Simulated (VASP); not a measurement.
NbAl3: single point with LDA

Crystal: NbAl3.

```
Al Nb
1.0
    -1.91698    1.91698    4.29245
     1.91698   -1.91698    4.29245
     1.91698    1.91698   -4.29245
Al Nb
3 1
Direct
  0.50000 0.50000 0.00000
  0.75000 0.25000 0.50000
  0.25000 0.75000 0.50000
  0.00000 0.00000 0.00000
```

```yaml
Program: VASP 6.6.1
Task: single point
Functional: LDA
Potentials_or_basis: VASP PAW LDA potentials, release 64 (Al, Nb_sv)
Cutoff: 500 eV
k_mesh: 8 × 8 × 8
Occupations: methfessel-paxton, width 0.1 eV
Spin: no spin polarisation
Dipole_correction: no
Further_INCAR_settings: ALGO = Normal; EDIFF = 1e-06; NBANDS = 19
```

```
Pressure               : -3.9 GPa
Band gap on the k mesh : zero (bands 11 and 12 overlap by 0.28 eV)
```

Stress tensor (GPa, compression positive):
```
-4.19  0.00  0.00
 0.00 -4.19  0.00
 0.00  0.00 -3.45
```

Levels at points of the mesh, in eV from the Fermi level:
```csv
k point,band 7,band 8,band 9,band 10,band 11,band 12,band 13,band 14,band 15,band 16
"(0.00, 0.00, 0.00)",-2.80,-2.70,-2.09,-2.09,0.04,1.62,1.62,1.79,2.30,4.44
"(0.50, 0.00, 0.00)",-4.37,-3.05,-2.14,-1.27,-0.35,1.48,1.83,2.79,2.85,3.95
"(0.50, 0.50, 0.00)",-5.17,-3.96,-2.85,-2.64,-2.06,1.54,1.67,2.67,2.88,3.08
"(0.50, 0.50, 0.50)",-3.24,-1.09,-1.09,-1.01,-0.11,-0.11,0.20,3.06,5.21,5.32
```

Run time: 2.1 min on 1 thread of Intel(R) Xeon(R) Processor (Emerald Rapids), with other jobs on the host, peak memory 0.22 GiB.

Caveat: the cell stands under tension.
